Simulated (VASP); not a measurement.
Write the native input for VASP 6.6.1 that does the following.

```yaml
Task: single point
Functional: PBE
Dispersion: D3(BJ)
Potentials_or_basis: VASP PAW PBE potentials, release 64 (Rh_pv, Mg)
Cutoff: 520 eV
k_mesh: 2 × 3 × 1
Occupations: fermi-dirac, width 0.05 eV
Spin: no spin polarisation
Dipole_correction: no
Further_INCAR_settings: LREAL = Auto; ALGO = Normal; EDIFF = 1e-06; NBANDS = 135
```

The structure of MgRh16 lies in POSCAR:

```
MgRh16
1.0
    7.6000000000      0.0000000000      0.0000000000
    0.0000000000      5.3740120000      0.0000000000
    0.0000000000      0.0000000000     17.0305090000
Rh Mg
16 1
Direct
    0.2500000000      0.2500000000      0.0587182098
    0.7500000000      0.2500000000      0.0587182098
    0.2500000000      0.7500000000      0.0587182098
    0.7500000000      0.7500000000      0.0587182098
   -0.0008265789     -0.0026622568      0.1279465576
    0.5008261842     -0.0026628150      0.1278983500
   -0.0010226316      0.4995174927      0.1290377757
    0.5010231579      0.4995150737      0.1290858658
    0.2499975000      0.2490327524      0.2144650521
    0.7499975000      0.2474322722      0.2106248850
    0.2499980263      0.7391194884      0.2104435047
    0.7500010526      0.7462642435      0.2171581601
    0.0101814474     -0.0099558765      0.2836702649
    0.4898207895     -0.0099491776      0.2836490677
    0.0007125000      0.4944231609      0.2862833401
    0.4992884211      0.4944276269      0.2863071209
    0.7499918421      1.1667409749      0.3659423215
```

These files were run (other wordings do the same):

INCAR

```
PREC = Accurate
ENCUT = 520
EDIFF = 1E-6
ISMEAR = -1
SIGMA = 0.05
LREAL = Auto
LASPH = True
NELM = 80
ALGO = Normal
ISIF = 2
LWAVE = False
LCHARG = False
GGA = PE
IVDW = 12
NBANDS = 135
LUSENCCL = False
```

KPOINTS

```
regular mesh
0
Gamma
  2 3 1
```

Potentials or basis: VASP PAW PBE potentials, release 64 (Rh_pv, Mg).

The run is started by

```bash
$ cat potpaw_PBE.64/Rh_pv/POTCAR potpaw_PBE.64/Mg/POTCAR > POTCAR
$ mpirun -np 1 vasp_std > vasp.out
```

It gave:

```yaml
Largest_force: 0.298 eV/Å
Band_gap_on_the_k_mesh: zero (bands 121 and 122 overlap by 0.34 eV)
Dispersion_energy_per_atom: -0.386 eV
```

Caveat: the k points lie up to 0.41 Å⁻¹ apart; there is no dipole correction, which matters where the two faces differ.

Wall time 120 s on 1 × NVIDIA H100 80GB with 1 thread of AMD EPYC 7R13 Processor (Zen 3) (shared host), peak memory 1.7 GiB.
